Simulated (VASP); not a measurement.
# SnTe (Immm) in VASP: notebook

The runs below take SnTe through single point, with PBEsol.

All numbers are computed with VASP 6.6.1; they aren't measurements. Logs are shortened: lines on timing, memory, paths and dates and some standing lists are left out, and cuts for length are marked.

**1. The cell of the first run**

The structure is orthorhombic, space group Immm (No. 71). The conventional cell has a = 4.389 Å, b = 4.523 Å, c = 6.302 Å, α = 90.00°, β = 90.00°, γ = 90.00°. Within 4.1 Å of Sn (site symmetry mmm) lie 6 Te at 3.15 Å. Within 4.1 Å of Te (site symmetry mmm) lie 6 Sn at 3.15 Å.

**2. Single point, PBEsol**

INCAR reads:

```
PREC = Accurate
ENCUT = 500
EDIFF = 1E-6
ISMEAR = -1
SIGMA = 0.05
LREAL = F
LASPH = T
NELM = 120
ALGO = Normal
ISIF = 2
LWAVE = F
LCHARG = F
GGA = PS
NBANDS = 17
GGA_COMPAT = F
```

KPOINTS reads:

```
Automatic mesh
0
Gamma
  6 6 6
```

POSCAR reads:

```
SnTe
1.0
   -0.0472627500      3.1508500000      3.1508500000
    3.1508500000     -0.0472627500      3.1508500000
    3.1035872500      3.1035872500      0.0000000000
Sn Te
1 1
Direct
    0.0000000000      0.0000000000      0.0000000000
    0.5000000000      0.5000000000      0.5000000000
```

Potentials or basis: VASP PAW PBE potentials, release 64 (Sn_d, Te).

Launch:

```bash
> cat potpaw_PBE.64/Sn_d/POTCAR potpaw_PBE.64/Te/POTCAR > POTCAR
> mpirun -np 1 vasp_std > vasp.out
```

OUTCAR:

```text
PREC = Accurate
   ENCUT = 500
   EDIFF = 1E-6
   ISMEAR = -1
   LREAL = F
   LASPH = T
   NELM = 120
   ISIF = 2
   GGA = PS

 ion  position               nearest neighbor table
   1  0.000  0.000  0.000-   2 3.15   2 3.15   2 3.15   2 3.15   2 3.15   2 3.15
   2  0.500  0.500  0.500-   1 3.15   1 3.15   1 3.15   1 3.15   1 3.15   1 3.15

  LATTYP: Found a body centered orthorhombic cell.
 ALAT       =     4.3891351810
 B/A-ratio  =     1.0304568528
 C/A-ratio  =     1.4357498095

  Lattice vectors:

 A1 = (   0.0472627500,  -3.1508500000,  -3.1508500000)
 A2 = (  -0.0472627500,   3.1508500000,  -3.1508500000)
 A3 = (   3.1508500000,  -0.0472627500,   3.1508500000)

Analysis of symmetry for initial positions (statically):
=====================================================================
 Subroutine PRICEL returns:
 Original cell was already a primitive cell.

 Routine SETGRP: Setting up the symmetry group for a
 body centered orthorhombic supercell.

 Subroutine GETGRP returns: Found  8 space group operations
 (whereof  8 operations were pure point group operations)
 out of a pool of  8 trial point group operations.

The static configuration has the point symmetry D_2h.

Analysis of symmetry for dynamics (positions and initial velocities):
=====================================================================
 Subroutine PRICEL returns:
 Original cell was already a primitive cell.

 Routine SETGRP: Setting up the symmetry group for a
 body centered orthorhombic supercell.

 Subroutine GETGRP returns: Found  8 space group operations
 (whereof  8 operations were pure point group operations)
 out of a pool of  8 trial point group operations.

The dynamic configuration has the point symmetry D_2h.

 Subroutine INISYM returns: Found  8 space group operations
 (whereof  8 operations are pure point group operations),
 and found     1 'primitive' translations

----------------------------------------------------------------------------------------

                                     Primitive cell

  volume of cell :      62.5483

  direct lattice vectors                    reciprocal lattice vectors
    -0.047262750  3.150850000  3.150850000    -0.156342205  0.156342205  0.158687338
     3.150850000 -0.047262750  3.150850000     0.156342205 -0.156342205  0.158687338
     3.103587250  3.103587250  0.000000000     0.161103897  0.161103897 -0.158687338

  length of vectors
     4.456225445  4.456225445  4.389135181     0.272153342  0.272153342  0.277651945

  position of ions in fractional coordinates (direct lattice)
     0.000000000  0.000000000  0.000000000
     0.500000000  0.500000000  0.500000000

  ion indices of the primitive-cell ions
   primitive index   ion index
                 1           1
                 2           2

----------------------------------------------------------------------------------------

 KPOINTS: Automatic mesh

Automatic generation of k-mesh.
 Grid dimensions read from file:
 generate k-points for:    6    6    6

 Generating k-lattice:

  Cartesian coordinates                     Fractional coordinates (reciprocal lattice)
    -0.026057034  0.026057034  0.026447890     0.166666667  0.000000000  0.000000000
     0.026057034 -0.026057034  0.026447890     0.000000000  0.166666667  0.000000000
     0.026850649  0.026850649 -0.026447890     0.000000000  0.000000000  0.166666667

  Length of vectors
     0.045358890  0.045358890  0.046275324

  Shift w.r.t. Gamma in fractional coordinates (k-lattice)
     0.000000000  0.000000000  0.000000000

 Subroutine IBZKPT returns following result:
 ===========================================

 Found     46 irreducible k-points:

 Following reciprocal coordinates:
            Coordinates               Weight
  0.000000  0.000000  0.000000      1.000000
  0.166667  0.000000  0.000000      4.000000
  0.333333  0.000000  0.000000      4.000000
  0.500000  0.000000  0.000000      2.000000
  0.166667  0.166667  0.000000      2.000000
  0.333333  0.166667  0.000000      4.000000
[... 16 lines left out ...]
 -0.166667  0.333333  0.166667      4.000000
  0.500000  0.500000  0.166667      4.000000
 [... further k-points ...]
   k-points           NKPTS =     46   k-points in BZ     NKDIM =     46   number of bands    NBANDS=     17
   number of dos      NEDOS =    301   number of ions     NIONS =      2
   total plane-waves  NPLWV =  32768
   dimension x,y,z NGX =    32 NGY =   32 NGZ =   32
   dimension x,y,z NGXF=    64 NGYF=   64 NGZF=   64
   ions per type =               1   1
   NGX,Y,Z   is equivalent  to a cutoff of  11.94, 11.94, 12.12 a.u.
   NGXF,Y,Z  is equivalent  to a cutoff of  23.88, 23.88, 24.24 a.u.
 SYSTEM =  unknown system
   PREC   = accura    normal or accurate (medium, high low for compatibility)
   ISTART =      0    job   : 0-new  1-cont  2-samecut
   ICHARG =      2    charge: 1-file 2-atom 10-const
   ISPIN  =      1    spin polarized calculation?
   LNONCOLLINEAR =      F non collinear calculations
   LSORBIT =      F    spin-orbit coupling
   LASPH  =      T    aspherical Exc in radial PAW
   ENCUT  =  500.0 eV  36.75 Ry    6.06 a.u.   8.12  8.12  8.00*2*pi/ulx,y,z
   NELM   =    120;   NELMIN=  2; NELMDL= -5     # of ELM steps
   EDIFF  = 0.1E-05   stopping-criterion for ELM
   LREAL  =      F    real-space projection
   EDIFFG = 0.1E-04   stopping-criterion for IOM
   NSW    =      0    number of steps for IOM
   IBRION =     -1    ionic relax: 0-MD 1-quasi-New 2-CG
   NFREE  =      0    steps in history (QN), initial steepest desc. (CG)
   ISIF   =      2    stress and relaxation
   ISYM   =      2    0-nonsym 1-usesym 2-fastsym
   POTIM  = 0.5000    time-step for ionic-motion
   TEBEG  =    0.0;   TEEND  =   0.0 temperature during run
   PSTRESS=    0.0 pullay stress
   NELECT =      20.0000    total number of electrons
   NUPDOWN=      -1.0000    fix difference up-down
   EMIN   =  10.00;   EMAX   =-10.00  energy-range for DOS
   EFERMI =   0.00;   METHOD = LEGACY
   ISMEAR =    -1;   SIGMA  =   0.05  broadening in eV -4-tet -1-fermi 0-gaus
   EFERMI_NEDOS =   21; number of points for ismear=-14 and -15
   IALGO  =     38    algorithm
   IMIX   =      4    mixing-type and parameters
     AMIX     =   0.40;   BMIX     =  1.00
     AMIX_MAG =   1.60;   BMIX_MAG =  1.00
  volume/ion in A,a.u.               =      31.27       211.05
  Fermi-wavevector in a.u.,A,eV,Ry     =   1.119471  2.115494 17.051042  1.253216
  Thomas-Fermi vector in A             =   2.256111
   LORBIT       =      0    0 simple, 1 ext, 2 COOP (PROOUT), +10 PAW based schemes
   GGA     = PS    functional components
   LHFCALC =     F    Hartree Fock is set to
   AEXX    =    0.0000 exact exchange contribution
   IVDW    =     0    specifies the selected vdW correction
   LEPSILON=     F    determine dielectric tensor
   LRPA    =     F    only Hartree local field effects (RPA)
 non-spin polarized calculation
  energy-cutoff  :      500.00
  volume of cell :       62.55
 maximum number of plane-waves:      1600
   NGX = 17   NGY = 17   NGZ = 17

 number of electron      20.0000005 magnetization

 Free energy of the ion-electron system (eV)
  ---------------------------------------------------
  ext. energy  EPLUGINS =         0.00000000
  ---------------------------------------------------
  free energy    TOTEN  =        -8.33957376 eV

  energy without entropy =       -8.33789534  energy(sigma->0) =       -8.33873455

 E-fermi :   6.8103     XC(G=0):  -9.6575

 val. band max:        6.8089610176   @ k =   0.0000   0.0000   0.5000
 cond. band min:       6.8108449369   @ k =   0.5000   0.0000   0.0000
 fundamental gap:      0.0018839193
 Fermi energy:         6.8102844542

 k-point     1 :       0.0000    0.0000    0.0000
  band No.  band energies     occupation
      1     -14.9904      2.00000
      2     -14.9901      2.00000
      3     -14.9841      2.00000
      4     -14.9830      2.00000
      5     -14.9820      2.00000
      6      -6.0159      2.00000
[... 9 lines left out ...]
     16      11.7124      0.00000
     17      13.4997      0.00000

 k-point     2 :       0.1667    0.0000    0.0000
  band No.  band energies     occupation
      1     -14.9915      2.00000
      2     -14.9910      2.00000
      3     -14.9833      2.00000
      4     -14.9819      2.00000
      5     -14.9805      2.00000
      6      -5.7882      2.00000
[... 9 lines left out ...]
     16      12.2658      0.00000
     17      15.1579      0.00000

 k-point     3 :       0.3333    0.0000    0.0000
  band No.  band energies     occupation
      1     -14.9943      2.00000
      2     -14.9934      2.00000
      3     -14.9823      2.00000
      4     -14.9788      2.00000
      5     -14.9771      2.00000
      6      -5.1950      2.00000
[... 9 lines left out ...]
     16      13.7738      0.00000
     17      17.2691      0.00000

 k-point     4 :       0.5000    0.0000    0.0000
  band No.  band energies     occupation
      1     -14.9958      2.00000
      2     -14.9947      2.00000
      3     -14.9819      2.00000
      4     -14.9771      2.00000
      5     -14.9753      2.00000
      6      -4.7538      2.00000
[... 9 lines left out ...]
     16      15.7010      0.00000
     17      15.7706      0.00000
[... 343 lines left out ...]
      1     -15.0007      2.00000
      2     -14.9912      2.00000
      3     -14.9801      2.00000
      4     -14.9791      2.00000
      5     -14.9732      2.00000
      6      -4.4579      2.00000
[... 9 lines left out ...]
     16      16.7193      0.00000
     17      16.8088      0.00000

 k-point    23 :      -0.1667    0.3333    0.1667
  band No.  band energies     occupation
      1     -15.0000      2.00000
      2     -14.9902      2.00000
      3     -14.9828      2.00000
      4     -14.9774      2.00000
      5     -14.9747      2.00000
      6      -4.7724      2.00000
[... 9 lines left out ...]
     16      15.3155      0.00000
     17      15.7278      0.00000

 k-point    24 :       0.5000    0.5000    0.1667
  band No.  band energies     occupation
      1     -15.0048      2.00000
      2     -14.9877      2.00000
      3     -14.9846      2.00000
      4     -14.9738      2.00000
      5     -14.9734      2.00000
      6      -4.5128      2.00000
[... 9 lines left out ...]
     16      16.2926      0.00000
     17      16.9587      0.00000

 [... further k-points ...]

------------------------ aborting loop because EDIFF is reached ----------------------------------------

  FORCE on cell =-STRESS in cart. coord.  units (eV):
  Direction    XX          YY          ZZ          XY          YZ          ZX
  --------------------------------------------------------------------------------------
  -------------------------------------------------------------------------------------
  Total       -0.1232858     -0.1232858     -0.1310279      0.1195886      0.0000000      0.0000000
  in kB       -3.1579726     -3.1579726     -3.3562846      3.0632682      0.0000000      0.0000000
  external PRESSURE =      -3.2240766 kB  Pullay stress =       0.0000000 kB

 VOLUME and BASIS-vectors are now :
 -----------------------------------------------------------------------------
  energy-cutoff  :      500.00
  volume of cell :       62.55
      direct lattice vectors                 reciprocal lattice vectors
    -0.047262750  3.150850000  3.150850000    -0.156342205  0.156342205  0.158687338
     3.150850000 -0.047262750  3.150850000     0.156342205 -0.156342205  0.158687338
     3.103587250  3.103587250  0.000000000     0.161103897  0.161103897 -0.158687338

 POSITION                                       TOTAL-FORCE (eV/Angst)
 -----------------------------------------------------------------------------------
      0.00000      0.00000      0.00000        -0.000000      0.000000      0.000000
      3.10359      3.10359      3.15085         0.000000     -0.000000     -0.000000
 -----------------------------------------------------------------------------------
    total drift:                                0.000000     -0.000000     -0.000000

  FREE ENERGIE OF THE ION-ELECTRON SYSTEM (eV)
  ---------------------------------------------------
  free  energy   TOTEN  =        -8.3395737637 eV

  energy  without entropy=       -8.3378953368  energy(sigma->0) =       -8.33873455
```

Run time: 27 s. Hardware: 1 thread of Intel Xeon 8481C, shared host; peak memory 0.2 GiB.

What came out:

```
Free energy            : -8.3396 eV
Pressure               : -0.3 GPa
Band gap on the k mesh : zero (filled and empty bands touch)
```

Caveat: semilocal functionals underestimate gaps, and a narrow one can read as zero; the PAW data sets were made with another functional, which shifts forces and pressure a little; spin-orbit coupling is left out, which moves the levels of the heavy elements.

**3. Single point, PBEsol**

INCAR reads:

```
SYSTEM = SnTe
ALGO = Normal
EDIFF = 1E-6
ENCUT = 500
GGA = PS
GGA_COMPAT = .False.
ISIF = 2
ISMEAR = -1
LASPH = .True.
LCHARG = .False.
LREAL = .False.
LWAVE = .False.
NBANDS = 17
NELM = 120
PREC = Accurate
SIGMA = 0.05
```

KPOINTS reads:

```
k-points
0
Gamma
  6 6 6
  0 0 0
```

POSCAR reads:

```
SnTe
1.0
    0.0236313750      3.1508500000      3.1508500000
    3.1508500000      0.0236313750      3.1508500000
    3.1744813750      3.1744813750      0.0000000000
Sn Te
1 1
Direct
    0.0000000000      0.0000000000      0.0000000000
    0.5000000000      0.5000000000      0.5000000000
```

Potentials or basis: VASP PAW PBE potentials, release 64 (Sn_d, Te).

Launch:

```bash
> cat potpaw_PBE.64/Sn_d/POTCAR potpaw_PBE.64/Te/POTCAR > POTCAR
> mpirun -np 1 vasp_std > vasp.out
```

It took 21 s on 1 thread of Intel Xeon 8481C, shared host; peak memory 0.21 GiB.

Results (log left out):

```
Free energy            : -8.3408 eV
Pressure               : -0.3 GPa
Band gap on the k mesh : 0.06 eV (least direct gap 0.14 eV)
```

Stress tensor (GPa, compression positive):
```
-0.33 -0.14  0.00
-0.14 -0.33  0.00
 0.00  0.00 -0.33
```

Levels at points of the mesh, in eV from the valence-band top:
```tsv
k point	band 8	band 9	band 10	band 11	band 12	band 13
(0.00, 0.00, 0.00)	-2.18	-2.12	-2.04	3.33	3.35	3.37
(0.50, 0.00, 0.00)	-1.82	-1.78	-0.08	0.06	0.31	0.36
(0.50, 0.50, 0.00)	-5.58	-3.81	-3.65	2.12	4.90	4.96
(0.00, 0.00, 0.50)	-1.77	-1.73	0.00	0.15	0.38	0.42
(0.50, 0.00, 0.50)	-5.58	-3.73	-3.73	2.12	4.92	4.93
```

Caveat: semilocal functionals underestimate gaps, and a narrow one can read as zero; the PAW data sets were made with another functional, which shifts forces and pressure a little; spin-orbit coupling is left out, which moves the levels of the heavy elements.

**4. Single point, PBEsol**

INCAR reads:

```
ALGO     = Normal         # electronic algorithm
EDIFF    = 1E-6           # SCF threshold, eV
ENCUT    = 500            # plane-wave cutoff, eV
GGA      = PS             # functional
GGA_COMPAT= F            
ISIF     = 2              # what is computed and relaxed
ISMEAR   = -1             # smearing method
LASPH    = T              # aspherical terms in the spheres
LCHARG   = T              # write CHGCAR
LELF     = T              # ELF
LREAL    = F              # projectors in reciprocal space
LVHAR    = T            
LWAVE    = F              # write WAVECAR
NBANDS   = 17             # bands
NELM     = 120            # most SCF steps
PREC     = Accurate       # precision mode
SIGMA    = 0.05           # smearing width, eV
```

KPOINTS reads:

```
k-points
0
Gamma
  6 6 6
```

POSCAR reads:

```
SnTe
1.0
    0.0472627500      3.1508500000      3.1508500000
    3.1508500000      0.0472627500      3.1508500000
    3.1981127500      3.1981127500      0.0000000000
Sn Te
1 1
Direct
    0.0000000000      0.0000000000      0.0000000000
    0.5000000000      0.5000000000      0.5000000000
```

Launch:

```bash
> cat potpaw_PBE.64/Sn_d/POTCAR potpaw_PBE.64/Te/POTCAR > POTCAR
> mpirun -np 1 vasp_std > vasp.out
```

Run time: 34 s. Hardware: 1 thread of Intel Xeon 8481C, shared host; peak memory 0.21 GiB.

It converged, with:

* Free energy: -8.3396 eV
* Pressure: -0.3 GPa
* Band gap on the k mesh: zero (filled and empty bands touch)

Stress tensor (GPa, compression positive):
```
-0.31 -0.31  0.00
-0.31 -0.31  0.00
 0.00  0.00 -0.34
```

Levels at points of the mesh, in eV from the Fermi level:
```csv
k point,band 6,band 7,band 8,band 9,band 10,band 11,band 12,band 13,band 14,band 15
"(0.00, 0.00, 0.00)",-12.83,-4.73,-2.28,-2.14,-1.99,3.29,3.32,3.38,4.53,4.72
"(0.50, 0.00, 0.00)",-11.51,-8.32,-1.89,-1.82,-0.15,0.00,0.23,0.33,7.72,8.61
"(0.50, 0.50, 0.00)",-11.24,-6.51,-5.61,-3.91,-3.59,2.10,4.86,4.97,6.36,9.04
"(0.00, 0.00, 0.50)",-11.56,-8.41,-1.79,-1.70,0.00,0.17,0.38,0.46,7.60,8.36
"(0.50, 0.00, 0.50)",-11.23,-6.50,-5.61,-3.75,-3.75,2.09,4.87,4.91,6.35,9.00
```

Caveat: semilocal functionals underestimate gaps, and a narrow one can read as zero; the PAW data sets were made with another functional, which shifts forces and pressure a little; spin-orbit coupling is left out, which moves the levels of the heavy elements.

**5. Summary**

```csv
cell,gap on the mesh (eV),pressure (GPa)
"a = 4.456, b = 4.456, c = 4.389 Å, angles 60.5, 60.5, 61.0°, 2 atoms",none,-0.3
"a = 4.456, b = 4.456, c = 4.489 Å, angles 59.8, 59.8, 59.5°, 2 atoms",0.06,-0.3
"a = 4.456, b = 4.456, c = 4.523 Å, angles 59.5, 59.5, 59.0°, 2 atoms",none,-0.3
```

Alike in all rows: task single point; level PBEsol; potentials or basis VASP PAW PBE potentials, release 64 (Sn_d, Te); no spin polarisation; k mesh 6 × 6 × 6; cutoff (eV) 500; smearing fermi-dirac 0.05 eV.

Caveats: semilocal functionals underestimate gaps, and a narrow one can read as zero; the PAW data sets were made with another functional, which shifts forces and pressure a little; spin-orbit coupling is left out, which moves the levels of the heavy elements.

Total energies depend on the potentials used, so only differences within one code and one set of settings carry meaning.
